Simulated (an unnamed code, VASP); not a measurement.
One calculation of Be2Au, two programs

```
Be Au
1.0
     0.00000    2.50380    2.50380
     2.50380    0.00000    2.50380
     2.50380    2.50380    0.00000
Be Au
2 1
Cartesian
  1.2519 1.2519 1.2519
  3.7557 3.7557 3.7557
  0.0000 0.0000 0.0000
```

Change from the starting cell: species swapped into the EuF2 type (Fm-3m, No. 225).

Alike in both runs: task relaxation of cell and atoms; functional PBE; k mesh 6 × 6 × 6; occupations gaussian, width 0.1 eV; no spin polarisation.

|  | VASP | unnamed code |
| --- | --- | --- |
| version | VASP 6.6.1 | unnamed code |
| potentials or method | VASP PAW PBE potentials, release 64 (Be, Au), cutoff 600 eV | scalar-relativistic, plane waves, PAW |
| valence electrons in the cell | 15 | 23 |

```tsv
	VASP	unnamed code	unnamed code less VASP
gap on the k mesh at the Fermi level, each at its own relaxed structure (eV)	none	none	-
relaxed volume (Å³/atom)	13.69	13.67	-0.012
relaxed length of the cell vector where the two differ most in proportion (Å)	3.872	3.871	-0.0011
```

A gap of «none» marks a metal or a gap that the smearing closes. VASP's potentials hold 15 valence electrons a cell and the unnamed code's 23, so a difference there can come from the potentials and not from the codes.

The k mesh is coarse, so the values compare programs but aren't converged. Spin-orbit coupling is off throughout. Noted on VASP's run: the volume moved by over 15 %.

Run times:

- unnamed code: 2.6 s of wall time on 1 thread of an Intel Xeon 6975P-C (Granite Rapids), started by `dft run input.yaml --threads 1 --pin off --max-ram 2048MiB --backend cpu --events-out ev --progress --plain --runs-dir out`.

Each run was timed once on a shared host, so it is rough. The unnamed code's time covers its whole relaxation, of 6 steps. The unnamed code was a development build.
